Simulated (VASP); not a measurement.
# KI (Fm-3m) in VASP: further runs

The runs below take KI through relaxation of cell and atoms, single point, with HSE06.

Everything below comes from runs of VASP 6.6.1. Logs are shortened: lines on timing, memory, paths and dates and some standing lists are left out, and cuts for length are marked.

## 1. The cell of the first run

It takes space group Fm-3m (No. 225, cubic). Conventional cell: a = 7.089 Å, b = 7.089 Å, c = 7.089 Å, α = 90.00°, β = 90.00°, γ = 90.00°. Within 4.7 Å of K (site symmetry m-3m) lie 6 I at 3.54 Å. I (site symmetry m-3m) has 6 K at 3.54 Å within 4.7 Å.

## 2. Relaxation of cell and atoms, HSE06

Contents of POSCAR:

```
KI
1.0
    0.0000000000      3.5445661589      3.5445661589
    3.5445661589      0.0000000000      3.5445661589
    3.5445661589      3.5445661589      0.0000000000
K I
1 1
Direct
    0.0000000000      0.0000000000      0.0000000000
    0.5000000000      0.5000000000      0.5000000000
```

Contents of INCAR.step1:

```
SYSTEM = KI
PREC = Accurate
ENCUT = 500
EDIFF = 1E-5
ISMEAR = -1
SIGMA = 0.02
LREAL = .FALSE.
LASPH = .TRUE.
NELM = 120
ALGO = Normal
LWAVE = .TRUE.
LCHARG = .FALSE.
GGA = PE
NBANDS = 15
GGA_COMPAT = .FALSE.
IBRION = 2
ISIF = 3
EDIFFG = -0.005
NELMIN = 4
NSW = 100
```

Contents of INCAR.step2:

```
SYSTEM = KI
PREC = Accurate
ENCUT = 500
EDIFF = 1E-7
ISMEAR = -1
SIGMA = 0.02
LREAL = .FALSE.
LASPH = .TRUE.
NELM = 120
ALGO = Normal
ISIF = 3
LWAVE = .FALSE.
LCHARG = .FALSE.
GGA = PE
LHFCALC = .TRUE.
HFSCREEN = 0.2079
PRECFOCK = Normal
IBRION = 2
NSW = 80
EDIFFG = -0.005
ISTART = 1
GGA_COMPAT = .FALSE.
NELMIN = 4
```

Contents of KPOINTS:

```
Automatic mesh
0
G
  4 4 4
  0 0 0
```

Potentials or basis: VASP PAW PBE potentials, release 64 (K_sv, I).

Run with:

```bash
cat potpaw_PBE.64/K_sv/POTCAR potpaw_PBE.64/I/POTCAR > POTCAR
cp INCAR.step1 INCAR
mpirun -np 1 vasp_std > vasp.out
cp INCAR.step2 INCAR
mpirun -np 1 vasp_std > vasp.out
```

OUTCAR:

```text
SYSTEM = KI
   PREC = Accurate
   ENCUT = 500
   EDIFF = 1E-7
   ISMEAR = -1
   LREAL = .FALSE.
   LASPH = .TRUE.
   NELM = 120
   ISIF = 3
   GGA = PE
   LHFCALC = .TRUE.
   HFSCREEN = 0.2079
   PRECFOCK = Normal
   IBRION = 2
   NSW = 80
   EDIFFG = -0.005
   ISTART = 1
   NELMIN = 4

 ion  position               nearest neighbor table
   1  0.000  0.000  0.000-   2 3.54   2 3.54   2 3.54   2 3.54   2 3.54   2 3.54
   2  0.500  0.500  0.500-   1 3.54   1 3.54   1 3.54   1 3.54   1 3.54   1 3.54

  LATTYP: Found a face centered cubic cell.
 ALAT       =     7.0891323178

  Lattice vectors:

 A1 = (   0.0000000000,   3.5445661589,   3.5445661589)
 A2 = (   3.5445661589,   0.0000000000,   3.5445661589)
 A3 = (   3.5445661589,   3.5445661589,   0.0000000000)

Analysis of symmetry for initial positions (statically):
=====================================================================
 Subroutine PRICEL returns:
 Original cell was already a primitive cell.

 Routine SETGRP: Setting up the symmetry group for a
 face centered cubic supercell.

 Subroutine GETGRP returns: Found 48 space group operations
 (whereof 48 operations were pure point group operations)
 out of a pool of 48 trial point group operations.

The static configuration has the point symmetry O_h .

Analysis of symmetry for dynamics (positions and initial velocities):
=====================================================================
 Subroutine PRICEL returns:
 Original cell was already a primitive cell.

 Routine SETGRP: Setting up the symmetry group for a
 face centered cubic supercell.

 Subroutine GETGRP returns: Found 48 space group operations
 (whereof 48 operations were pure point group operations)
 out of a pool of 48 trial point group operations.

The dynamic configuration has the point symmetry O_h .

 Subroutine INISYM returns: Found 48 space group operations
 (whereof 48 operations are pure point group operations),
 and found     1 'primitive' translations

----------------------------------------------------------------------------------------

                                     Primitive cell

  volume of cell :      89.0675

  direct lattice vectors                    reciprocal lattice vectors
     0.000000000  3.544566159  3.544566159    -0.141060987  0.141060987  0.141060987
     3.544566159  0.000000000  3.544566159     0.141060987 -0.141060987  0.141060987
     3.544566159  3.544566159  0.000000000     0.141060987  0.141060987 -0.141060987

  length of vectors
     5.012773535  5.012773535  5.012773535     0.244324796  0.244324796  0.244324796

  position of ions in fractional coordinates (direct lattice)
     0.000000000  0.000000000  0.000000000
     0.500000000  0.500000000  0.500000000

  ion indices of the primitive-cell ions
   primitive index   ion index
                 1           1
                 2           2

----------------------------------------------------------------------------------------

 KPOINTS: Automatic mesh

Automatic generation of k-mesh.
 Grid dimensions read from file:
 generate k-points for:    4    4    4

 Generating k-lattice:

  Cartesian coordinates                     Fractional coordinates (reciprocal lattice)
    -0.035265247  0.035265247  0.035265247     0.250000000  0.000000000  0.000000000
     0.035265247 -0.035265247  0.035265247     0.000000000  0.250000000  0.000000000
     0.035265247  0.035265247 -0.035265247     0.000000000  0.000000000  0.250000000

  Length of vectors
     0.061081199  0.061081199  0.061081199

  Shift w.r.t. Gamma in fractional coordinates (k-lattice)
     0.000000000  0.000000000  0.000000000

 Subroutine IBZKPT returns following result:
 ===========================================

 Found      8 irreducible k-points:

 Following reciprocal coordinates:
            Coordinates               Weight
  0.000000  0.000000  0.000000      1.000000
  0.250000  0.000000  0.000000      8.000000
  0.500000  0.000000  0.000000      4.000000
  0.250000  0.250000  0.000000      6.000000
  0.500000  0.250000  0.000000     24.000000
 -0.250000  0.250000  0.000000     12.000000
  0.500000  0.500000  0.000000      3.000000
 -0.250000  0.500000  0.250000      6.000000
   k-points           NKPTS =      8   k-points in BZ     NKDIM =     64   number of bands    NBANDS=     12
   number of dos      NEDOS =    301   number of ions     NIONS =      2
   total plane-waves  NPLWV =  64000
   dimension x,y,z NGX =    40 NGY =   40 NGZ =   40
   dimension x,y,z NGXF=    80 NGYF=   80 NGZF=   80
   ions per type =               1   1
   NGX,Y,Z   is equivalent  to a cutoff of  13.27, 13.27, 13.27 a.u.
   NGXF,Y,Z  is equivalent  to a cutoff of  26.53, 26.53, 26.53 a.u.
 SYSTEM =  KI
   PREC   = accura    normal or accurate (medium, high low for compatibility)
   ISTART =      1    job   : 0-new  1-cont  2-samecut
   ICHARG =      0    charge: 1-file 2-atom 10-const
   ISPIN  =      1    spin polarized calculation?
   LNONCOLLINEAR =      F non collinear calculations
   LSORBIT =      F    spin-orbit coupling
   LASPH  =      T    aspherical Exc in radial PAW
   ENCUT  =  500.0 eV  36.75 Ry    6.06 a.u.   9.14  9.14  9.14*2*pi/ulx,y,z
   NELM   =    120;   NELMIN=  4; NELMDL=  0     # of ELM steps
   EDIFF  = 0.1E-06   stopping-criterion for ELM
   LREAL  =      F    real-space projection
   EDIFFG = -.5E-02   stopping-criterion for IOM
   NSW    =     80    number of steps for IOM
   IBRION =      2    ionic relax: 0-MD 1-quasi-New 2-CG
   NFREE  =      1    steps in history (QN), initial steepest desc. (CG)
   ISIF   =      3    stress and relaxation
   ISYM   =      3    0-nonsym 1-usesym 2-fastsym
   POTIM  = 0.5000    time-step for ionic-motion
   TEBEG  =    0.0;   TEEND  =   0.0 temperature during run
   PSTRESS=    0.0 pullay stress
   NELECT =      16.0000    total number of electrons
   NUPDOWN=      -1.0000    fix difference up-down
   EMIN   =  10.00;   EMAX   =-10.00  energy-range for DOS
   EFERMI =   0.00;   METHOD = LEGACY
   ISMEAR =    -1;   SIGMA  =   0.02  broadening in eV -4-tet -1-fermi 0-gaus
   EFERMI_NEDOS =   21; number of points for ismear=-14 and -15
   IALGO  =     38    algorithm
   IMIX   =      1    mixing-type and parameters
     AMIX     =   0.40;   BMIX     =  1.00
     AMIX_MAG =   1.60;   BMIX_MAG =  1.00
  volume/ion in A,a.u.               =      44.53       300.53
  Fermi-wavevector in a.u.,A,eV,Ry     =   0.923723  1.745583 11.609363  0.853264
  Thomas-Fermi vector in A             =   2.049391
   LORBIT       =      0    0 simple, 1 ext, 2 COOP (PROOUT), +10 PAW based schemes
   GGA     = PE    functional components
   LHFCALC =     T    Hartree Fock is set to
   PRECFOCK=normal    Normal, Fast or Accurate (Low or Medium for compatibility)
   ENCUT4O =  -1.0   cutoff for four orbital integrals eV
   NKREDX  =     1    reduce k-point grid by
   NKREDY  =     1    reduce k-point grid by
   NKREDZ  =     1    reduce k-point grid by
   AEXX    =    0.2500 exact exchange contribution
   HFSCREEN=    0.2079 screening length (either q_TF or 0.3 A-1)
   HFSCREENC=   0.2079 screening length for correlation (either q_TF or 0.3 A-1)
   ENCUTFOCK=  -1.0 apply spherical cutoff to Coloumb kernel
   IVDW    =     0    specifies the selected vdW correction
   LEPSILON=     F    determine dielectric tensor
   LRPA    =     F    only Hartree local field effects (RPA)
 conjugate gradient relaxation of ions
 non-spin polarized calculation
  energy-cutoff  :      500.00
  volume of cell :       89.07
 maximum number of plane-waves:      2276
 NGX is ok and might be reduce to    40

--------------------------------------- Ionic step        1  -------------------------------------------

 number of electron      15.9999999 magnetization

 Free energy of the ion-electron system (eV)
  ---------------------------------------------------
  ext. energy  EPLUGINS =         0.00000000
  ---------------------------------------------------
  free energy    TOTEN  =        -6.40205979 eV

  energy without entropy =       -6.40205979  energy(sigma->0) =       -6.40205979

------------------------ aborting loop because EDIFF is reached ----------------------------------------

  FORCE on cell =-STRESS in cart. coord.  units (eV):
  Direction    XX          YY          ZZ          XY          YZ          ZX
  --------------------------------------------------------------------------------------
  -------------------------------------------------------------------------------------
  Total        0.1555312      0.1555312      0.1555312     -0.0000000     -0.0000000      0.0000000
  in kB        2.7977499      2.7977499      2.7977499     -0.0000000     -0.0000000      0.0000000
  external PRESSURE =       2.7977499 kB  Pullay stress =       0.0000000 kB
[... 57 lines left out ...]
  energy  without entropy=       -6.4033835792  energy(sigma->0) =       -6.40338358

--------------------------------------- Ionic step        3  -------------------------------------------

 number of electron      16.0000000 magnetization

 Free energy of the ion-electron system (eV)
  ---------------------------------------------------
  ext. energy  EPLUGINS =         0.00000000
  ---------------------------------------------------
  free energy    TOTEN  =        -6.40387635 eV

  energy without entropy =       -6.40387635  energy(sigma->0) =       -6.40387635

 E-fermi :  -0.7744     XC(G=0):  -5.9365

 val. band max:       -1.3151257504   @ k =   0.0000   0.0000   0.0000
 cond. band min:       3.5544373564   @ k =   0.0000   0.0000   0.0000
 fundamental gap:      4.8695631068
 Fermi energy:        -0.7743661356

 k-point     1 :       0.0000    0.0000    0.0000
  band No.  band energies     occupation
      1     -32.2066      2.00000
      2     -14.3350      2.00000
      3     -14.3350      2.00000
      4     -14.3350      2.00000
      5     -12.6530      2.00000
      6      -1.3151      2.00000
      7      -1.3151      2.00000
      8      -1.3151      2.00000
      9       3.5544      0.00000
     10       6.3349      0.00000
     11       6.3349      0.00000
     12       6.3349      0.00000
[... 132 lines left out ...]
  FREE ENERGIE OF THE ION-ELECTRON SYSTEM (eV)
  ---------------------------------------------------
  free  energy   TOTEN  =        -6.4038763519 eV

  energy  without entropy=       -6.4038763519  energy(sigma->0) =       -6.40387635

 reached required accuracy - stopping structural energy minimisation
```

Run time: 32 min. Hardware: 1 thread of Intel Xeon Platinum 8259CL at 2.50GHz (Skylake/Cascade Lake), shared host; peak memory 0.37 GiB.

Results:

| Property | Result |
| --- | --- |
| Free energy | -6.4039 eV |
| Relaxed volume | 45.62 Å³/atom |
| Relaxed cell | a = 5.053 Å, b = 5.053 Å, c = 5.053 Å, α = 60.00°, β = 60.00°, γ = 60.00° |
| Space group after relaxing (to 0.1 Å) | Fm-3m (No. 225) |
| Energy gained by relaxing | 0.9 meV/atom |
| Ionic steps | 3 |
| Pressure after relaxing | 0.0 GPa |
| Band gap on the k mesh | 4.87 eV |

Step by step:
```tsv
step	energy change (eV)	largest force (eV/Å)	pressure (GPa)	volume (Å³)
1	0.0000	0.0000	0.28	89.07
2	-0.0013	0.0000	0.14	90.07
3	-0.0018	0.0000	-0.01	91.25
```

Final structure:
```
CELL_PARAMETERS angstrom
0.00000 3.57323 3.57323
3.57323 0.00000 3.57323
3.57323 3.57323 0.00000
ATOMIC_POSITIONS crystal
K 0.00000 0.00000 0.00000
I 0.50000 0.50000 0.50000
```

Caveat: the PAW data sets were made with another functional, which shifts forces and pressure a little; spin-orbit coupling is left out, which moves the levels of the heavy elements. Zero-point motion and thermal expansion aren't in these numbers.

## 3. Single point, HSE06, non-collinear spin, zero start, spin-orbit coupling

POSCAR is that of step 2.

Contents of INCAR.step1:

```
SYSTEM = KI
PREC = Accurate ; ENCUT = 400
EDIFF = 1E-5 ; ISMEAR = 0
SIGMA = 0.01 ; LREAL = .FALSE.
LASPH = .TRUE. ; NELM = 200
ALGO = Normal ; ISIF = 2
LWAVE = .TRUE. ; LCHARG = .FALSE.
MAGMOM = 0 0 0 0 0 0 ; LORBIT = 11
LSORBIT = .TRUE. ; GGA_COMPAT = .FALSE.
LORBMOM = .TRUE. ; NBANDS = 28
GGA = PE
```

Contents of INCAR.step2:

```
SYSTEM = KI
PREC = Accurate ; ENCUT = 400
EDIFF = 1E-6 ; ISMEAR = 0
SIGMA = 0.01 ; LREAL = .FALSE.
LASPH = .TRUE. ; NELM = 200
ALGO = Normal ; ISIF = 2
LWAVE = .FALSE. ; LCHARG = .FALSE.
MAGMOM = 0 0 0 0 0 0 ; LORBIT = 11
LSORBIT = .TRUE. ; GGA_COMPAT = .FALSE.
LORBMOM = .TRUE. ; GGA = PE
LHFCALC = .TRUE. ; HFSCREEN = 0.2079
PRECFOCK = Normal ; NBANDS = 28
ISTART = 1
```

KPOINTS is that of step 2.

Potentials or basis: VASP PAW PBE potentials, release 64 (K_sv, I).

Run with:

```bash
cat potpaw_PBE.64/K_sv/POTCAR potpaw_PBE.64/I/POTCAR > POTCAR
cp INCAR.step1 INCAR
mpirun -np 1 vasp_ncl > vasp.out
cp INCAR.step2 INCAR
mpirun -np 1 vasp_ncl > vasp.out
```

Run time: 52 min. Hardware: 1 thread of Oxide Virtual Turin-like, shared host; peak memory 0.48 GiB.

Results (log left out):

* Free energy: -6.5227 eV
* Pressure: 0.3 GPa
* Net moment: 0.00 μB per cell
* Valence electrons inside the program's atomic spheres: K 7.60; I 4.43

Moments on the atoms (μB; x, y, z):
```
K   0.00 0.00 0.00
I   0.00 0.00 0.00
```

Caveat: the k points lie up to 0.38 Å⁻¹ apart; the PAW data sets were made with another functional, which shifts forces and pressure a little.
